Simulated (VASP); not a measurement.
Write the native input for VASP 6.6.1 that does the following.

```
Task                   : relaxation of the atoms
Functional             : PBE
Potentials or basis    : VASP PAW PBE potentials, release 64 (Pt, S)
Cutoff                 : 520 eV
k mesh                 : 9 × 9 × 4
Occupations            : gaussian, width 0.05 eV
Spin                   : no spin polarisation
Dipole correction      : no
Further INCAR settings : ALGO = Normal; EDIFF = 1e-06; IBRION = 2; EDIFFG = -0.01; NSW = 50
```

The structure of PtS2 lies in POSCAR:

```
PtS2
1.0
    3.5765911006      0.0000000000      0.0000000000
   -1.7882955503      3.0974187520      0.0000000000
    0.0000000000      0.0000000000      6.3342000000
Pt S
1 2
Direct
    0.0000000000      0.0000000000      0.0000000000
    0.3333333333      0.6666666667      0.1889525212
    0.6666666667      0.3333333333      0.8110474788
```

These files were run (other wordings do the same):

INCAR

```
SYSTEM = PtS2
PREC     = Accurate       ! precision mode
ENCUT    = 520            ! plane-wave cutoff, eV
EDIFF    = 1E-6           ! SCF threshold, eV
ISMEAR   = 0              ! smearing method
SIGMA    = 0.05           ! smearing width, eV
LREAL    = .FALSE.        ! projectors in reciprocal space
LASPH    = .TRUE.         ! aspherical terms in the spheres
NELM     = 80             ! most SCF steps
ALGO     = Normal         ! electronic algorithm
ISIF     = 2              ! what is computed and relaxed
LWAVE    = .FALSE.        ! write WAVECAR
LCHARG   = .FALSE.        ! write CHGCAR
GGA      = PE             ! functional
IBRION   = 2              ! ionic algorithm
NSW      = 50             ! ionic steps
EDIFFG   = -0.01          ! ionic threshold
```

KPOINTS

```
Automatic mesh
0
G
  9 9 4
  0 0 0
```

Potentials or basis: VASP PAW PBE potentials, release 64 (Pt, S).

Run with:

```console
$ cat potpaw_PBE.64/Pt/POTCAR potpaw_PBE.64/S/POTCAR > POTCAR
$ mpirun -np 1 vasp_std > vasp.out
```

It gave:

```
Energy gained by relaxing : 3.2 meV/atom
Ionic steps               : 3
Pressure after relaxing   : -0.1 GPa
Band gap on the k mesh    : 1.52 eV
```

Caveat: spin-orbit coupling is left out, which moves the levels of the heavy elements; this functional lacks dispersion, which binds layers or chains, so the pressure and a relaxed spacing across them are unreliable.

Wall time 110 s on 1 thread of Intel Xeon 8481C (shared host), peak memory 0.21 GiB.
